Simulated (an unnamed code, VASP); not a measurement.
## One calculation of ScInSbP3, two programs

File INCAR:

```
PREC     = Accurate       # precision mode
ENCUT    = 520            # plane-wave cutoff, eV
EDIFF    = 1E-7           # SCF threshold, eV
ISMEAR   = 0              # smearing method
SIGMA    = 0.1            # smearing width, eV
LREAL    = False          # projectors in reciprocal space
LASPH    = True           # aspherical terms in the spheres
NELM     = 60             # most SCF steps
ALGO     = Normal         # electronic algorithm
ISIF     = 2              # what is computed and relaxed
LWAVE    = False          # write WAVECAR
LCHARG   = True           # write CHGCAR
GGA      = PE             # functional
LELF     = True           # ELF
LVHAR    = True         
NBANDS   = 31             # bands
```

KPOINTS

```
Automatic mesh
0
Gamma
  6 6 2
```

POSCAR

```
ScInSbP3
1.0
    4.7427687800      0.0000000000      0.0000000000
   -2.3713843900      4.1073582500      0.0000000000
    0.0000000000      0.0000000000      7.5287779200
Sc In Sb P
1 1 1 3
Direct
    0.3333333300      0.6666666700      0.5000000000
    0.0000000000      0.0000000000      0.5000000000
    0.3333333300      0.6666666700      0.0000000000
    0.6666666700      0.3333333300      0.1516768600
    0.6666666700      0.3333333300      0.8483231400
    0.6666666700      0.3333333300      0.5000000000
```

Input for the unnamed code:

```yaml
crystal:
  lattice:
    - [4.74276878, 0.0, 0.0]
    - [-2.37138439, 4.10735825, 0.0]
    - [0.0, 0.0, 7.52877792]
  atoms:
    - { symbol: Sc, position: [0.33333333, 0.66666667, 0.5] }
    - { symbol: In, position: [0.0, 0.0, 0.5] }
    - { symbol: Sb, position: [0.33333333, 0.66666667, 0.0] }
    - { symbol: P, position: [0.66666667, 0.33333333, 0.15167686] }
    - { symbol: P, position: [0.66666667, 0.33333333, 0.84832314] }
    - { symbol: P, position: [0.66666667, 0.33333333, 0.5] }
basis:
  ecutwfc: 420
kpoints:
  mp_grid: { grid: [6, 6, 2] }
hamiltonian:
  xc: pbe
scf:
  occupations: { method: gaussian, width: 0.1 }
  lower_state_search: "off"
output:
  forces: true
  stress: true
  eigenvalues: true
```

Alike in both runs: task single point; functional PBE; k mesh 6 × 6 × 2; occupations gaussian, width 0.1 eV; no spin polarisation.

```csv
,VASP,unnamed code
version,VASP 6.6.1,unnamed code
potentials or method,"VASP PAW PBE potentials, release 64 (Sc_sv, In_d, Sb, P)","scalar-relativistic, plane waves, PAW"
plane-wave cutoff (eV),520,420
valence electrons in the cell,44,54
```

VASP gave:

```
gap on the k mesh at the Fermi level (eV)                     : none
pressure (GPa)                                                : 0.7
traceless stress, the component that is largest in VASP (GPa) : -4.20
rms of the force components (eV/Å)                            : 0.357
```

**Question.** What did the unnamed code give for the same quantities?

**Answer.** gap on the k mesh at the Fermi level (eV): none; pressure (GPa): 0.7; traceless stress, the component that is largest in VASP (GPa): -4.14; rms of the force components (eV/Å): 0.368.

Atom by atom the forces differ by 0.011 eV/Å (rms over components). A gap of «none» marks a metal or a gap that the smearing closes. The functional is the same, so the differences come from potentials, cutoffs and numerics. VASP's potentials hold 44 valence electrons a cell and the unnamed code's 54, so a difference there can come from the potentials and not from the codes.

The k mesh is coarse, so the values compare programs but aren't converged. Spin-orbit coupling is off throughout.

Run times:

|  | unnamed code | VASP |
| --- | --- | --- |
| wall time | 23 s | not given |
| run on | 1 thread | 1 core |
| processor | AMD EPYC 7571 | virtual AMD Turin |
| launch command | `dft run input.yaml --threads 1 --pin off --max-ram 2560MiB --backend cpu --events-out ev --progress --plain --runs-dir out` | `mpirun -np 1 vasp_std > vasp.out` |

Each run was timed once on a host shared with other jobs, which can slow it. A time includes anything else that the run computed. The unnamed code was a development build. These times show the scale of the cost.
